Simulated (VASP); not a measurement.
# CsBr (R-3m) in VASP: further runs, part 2 of 2

VASP 6.6.1. The steps go on from the part before.

### 3 Single point, PBEsol

The input, INCAR:

```
SYSTEM = CsBr
  PREC = Accurate
  ENCUT = 520
  EDIFF = 1E-6
  ISMEAR = 0
  SIGMA = 0.1
  LREAL = .False.
  LASPH = .True.
  NELM = 100
  ALGO = Normal
  ISIF = 2
  LWAVE = .False.
  LCHARG = .False.
  GGA = PS
  NBANDS = 33
```

The input, KPOINTS:

```
Automatic mesh
0
Gamma
  9 9 4
  0 0 0
```

The input, POSCAR:

```
CsBr
1.0
    5.0814274985      0.0000000000      0.0000000000
   -2.5407137493      4.4006453012      0.0000000000
    0.0000000000      0.0000000000     12.4530584068
Cs Br
3 3
Direct
    0.0000000000      0.0000000000      0.0000000000
    0.3333333333      0.6666666667      0.3333333333
    0.6666666667      0.3333333333      0.6666666667
    0.6666666667      0.3333333333      0.1666666667
    0.0000000000      0.0000000000      0.5000000000
    0.3333333333      0.6666666667      0.8333333333
```

Potentials or basis: VASP PAW PBE potentials, release 64 (Cs_sv, Br).

Launch:

```sh
cat potpaw_PBE.64/Cs_sv/POTCAR potpaw_PBE.64/Br/POTCAR > POTCAR
mpirun -np 1 vasp_std > vasp.out
```

OUTCAR:

```text
SYSTEM = CsBr
   PREC = Accurate
   ENCUT = 520
   EDIFF = 1E-6
   ISMEAR = 0
   LREAL = .False.
   LASPH = .True.
   NELM = 100
   ISIF = 2
   GGA = PS

 ion  position               nearest neighbor table
   1  0.000  0.000  0.000-
   2  0.333  0.667  0.333-
   3  0.667  0.333  0.667-
   4  0.667  0.333  0.167-
   5  0.000  0.000  0.500-
   6  0.333  0.667  0.833-

  LATTYP: Found a hexagonal cell.
 ALAT       =     5.0814274985
 C/A-ratio  =     2.4507007943

  Lattice vectors:

 A1 = (   5.0814274985,   0.0000000000,   0.0000000000)
 A2 = (  -2.5407137493,   4.4006453012,   0.0000000000)
 A3 = (   0.0000000000,   0.0000000000,  12.4530584068)

Analysis of symmetry for initial positions (statically):
=====================================================================
 Subroutine PRICEL returns following result:

  LATTYP: Found a trigonal (rhomboedric) cell.
 ALAT       =     5.0831025074
 COS(alpha) =     0.5003294706

  Lattice vectors:

 A1 = (   2.5407137490,  -1.4668817669,   4.1510194685)
 A2 = (  -0.0000000003,   2.9337635343,   4.1510194685)
 A3 = (  -2.5407137487,  -1.4668817674,   4.1510194698)

   3 primitive cells build up your supercell.

 Routine SETGRP: Setting up the symmetry group for a
 hexagonal supercell.

 Subroutine GETGRP returns: Found 12 space group operations
 (whereof 12 operations were pure point group operations)
 out of a pool of 24 trial point group operations.

The static configuration has the point symmetry D_3d.

Analysis of symmetry for dynamics (positions and initial velocities):
[... 137 lines left out ...]
   ISMEAR =     0;   SIGMA  =   0.10  broadening in eV -4-tet -1-fermi 0-gaus
   EFERMI_NEDOS =   21; number of points for ismear=-14 and -15
   IALGO  =     38    algorithm
   IMIX   =      4    mixing-type and parameters
     AMIX     =   0.40;   BMIX     =  1.00
     AMIX_MAG =   1.60;   BMIX_MAG =  1.00
  volume/ion in A,a.u.               =      46.41       313.20
  Fermi-wavevector in a.u.,A,eV,Ry     =   0.911093  1.721715 11.294057  0.830090
  Thomas-Fermi vector in A             =   2.035332
   LORBIT       =      0    0 simple, 1 ext, 2 COOP (PROOUT), +10 PAW based schemes
   GGA     = PS    functional components
   LHFCALC =     F    Hartree Fock is set to
   AEXX    =    0.0000 exact exchange contribution
   IVDW    =     0    specifies the selected vdW correction
   LEPSILON=     F    determine dielectric tensor
   LRPA    =     F    only Hartree local field effects (RPA)
 non-spin polarized calculation
 Gauss-broadening in eV      SIGMA  =   0.10
  energy-cutoff  :      520.00
  volume of cell :      278.47
 maximum number of plane-waves:      7536
 NGX is ok and might be reduce to    40
   NGX = 19   NGY = 19   NGZ = 47

 number of electron      48.0000002 magnetization

 Free energy of the ion-electron system (eV)
  ---------------------------------------------------
  ext. energy  EPLUGINS =         0.00000000
  ---------------------------------------------------
  free energy    TOTEN  =       -19.07449030 eV

  energy without entropy =      -19.07449030  energy(sigma->0) =      -19.07449030

 E-fermi :  -1.0226     XC(G=0):  -7.3877

 val. band max:       -1.4924499104   @ k =   0.0000   0.0000   0.0000
 cond. band min:       2.8374326062   @ k =   0.0000   0.0000   0.0000
 fundamental gap:      4.3298825166
 Fermi energy:        -1.0225914020

 k-point     1 :       0.0000    0.0000    0.0000
  band No.  band energies     occupation
      1     -20.7479      2.00000
      2     -20.7281      2.00000
      3     -20.7281      2.00000
      4     -13.6082      2.00000
      5     -13.6082      2.00000
      6     -13.5695      2.00000
[... 853 lines left out ...]
     32       6.0848      0.00000
     33       6.1281      0.00000

 [... further k-points ...]

------------------------ aborting loop because EDIFF is reached ----------------------------------------

  FORCE on cell =-STRESS in cart. coord.  units (eV):
  Direction    XX          YY          ZZ          XY          YZ          ZX
  --------------------------------------------------------------------------------------
  -------------------------------------------------------------------------------------
  Total        0.1344036      0.1344036      0.1283670     -0.0000000      0.0000000     -0.0000000
  in kB        0.7732920      0.7732920      0.7385602     -0.0000000      0.0000000     -0.0000000
  external PRESSURE =       0.7617147 kB  Pullay stress =       0.0000000 kB

 VOLUME and BASIS-vectors are now :
 -----------------------------------------------------------------------------
  energy-cutoff  :      520.00
  volume of cell :      278.47
      direct lattice vectors                 reciprocal lattice vectors
     5.081427499  0.000000000  0.000000000     0.196795094  0.113619700  0.000000000
    -2.540713749  4.400645301  0.000000000     0.000000000  0.227239400  0.000000000
     0.000000000  0.000000000 12.453058407     0.000000000  0.000000000  0.080301559

 POSITION                                       TOTAL-FORCE (eV/Angst)
 -----------------------------------------------------------------------------------
      0.00000      0.00000      0.00000         0.000000     -0.000000      0.000000
     -0.00000      2.93376      4.15102         0.000000     -0.000000      0.000000
      2.54071      1.46688      8.30204        -0.000000     -0.000000     -0.000000
      2.54071      1.46688      2.07551         0.000000      0.000000     -0.000000
      0.00000      0.00000      6.22653        -0.000000     -0.000000      0.000000
     -0.00000      2.93376     10.37755         0.000000     -0.000000      0.000000
 -----------------------------------------------------------------------------------
    total drift:                                0.000000     -0.000000     -0.000000

  FREE ENERGIE OF THE ION-ELECTRON SYSTEM (eV)
  ---------------------------------------------------
  free  energy   TOTEN  =       -19.0744903005 eV

  energy  without entropy=      -19.0744903005  energy(sigma->0) =      -19.07449030
```

OSZICAR:

```text
N       E                     dE             d eps       ncg     rms          rms(c)
DAV:   1     0.347531002984E+03    0.34753E+03   -0.18865E+04  2838   0.120E+03
DAV:   2     0.190775945561E+02   -0.32845E+03   -0.31481E+03  3950   0.204E+02
DAV:   3    -0.191903365902E+02   -0.38268E+02   -0.38131E+02  3601   0.791E+01
DAV:   4    -0.198032140083E+02   -0.61288E+00   -0.61239E+00  3442   0.118E+01
DAV:   5    -0.198104634704E+02   -0.72495E-02   -0.72472E-02  3537   0.126E+00    0.317E+00
DAV:   6    -0.190941292658E+02    0.71633E+00   -0.12332E+00  3243   0.335E+00    0.178E+00
DAV:   7    -0.190281161252E+02    0.66013E-01   -0.52744E-01  3525   0.215E+00    0.107E+00
DAV:   8    -0.190664058538E+02   -0.38290E-01   -0.38879E-02  3268   0.897E-01    0.207E-01
DAV:   9    -0.190720558670E+02   -0.56500E-02   -0.17023E-02  3431   0.429E-01    0.119E-01
DAV:  10    -0.190742846227E+02   -0.22288E-02   -0.24121E-03  3160   0.202E-01    0.468E-02
DAV:  11    -0.190744382812E+02   -0.15366E-03   -0.19557E-04  3584   0.566E-02    0.151E-02
DAV:  12    -0.190744911556E+02   -0.52874E-04   -0.12025E-04  3236   0.425E-02    0.607E-03
DAV:  13    -0.190744903005E+02    0.85508E-06   -0.46023E-06  3307   0.936E-03
   1 F= -.19074490E+02 E0= -.19074490E+02  d E =-.614929E-12
```

stdout:

```text
POSCAR found type information on POSCAR CsBr
 POSCAR found :  2 types and       6 ions
 scaLAPACK will be used
 -----------------------------------------------------------------------------
|                                                                             |
|                                                                             |
|     You enforced a specific xc type in the INCAR file but a different       |
|     I HOPE YOU KNOW WHAT YOU ARE DOING!                                     |
|                                                                             |
 -----------------------------------------------------------------------------

 LDA part: xc-table for (Slater+PW92), standard interpolation
 POSCAR, INCAR and KPOINTS ok, starting setup
 FFT: planning ... GRIDC
 FFT: planning ... GRID_SOFT
 FFT: planning ... GRID
 WAVECAR not read
 entering main loop
```

Wall time 5.7 min (1 thread of Intel Xeon Platinum 8259CL at 2.50GHz (Skylake/Cascade Lake), shared host); peak memory 0.59 GiB.

Results:

| Item | Value |
| --- | --- |
| Free energy | -19.0745 eV |
| Pressure | 0.1 GPa |
| Band gap on the k mesh | 4.33 eV |

Caveat: the PAW data sets were made with another functional, which shifts forces and pressure a little; spin-orbit coupling is left out, which moves the levels of the heavy elements; an odd mesh through Γ misses points on the zone boundary, where band edges can lie.
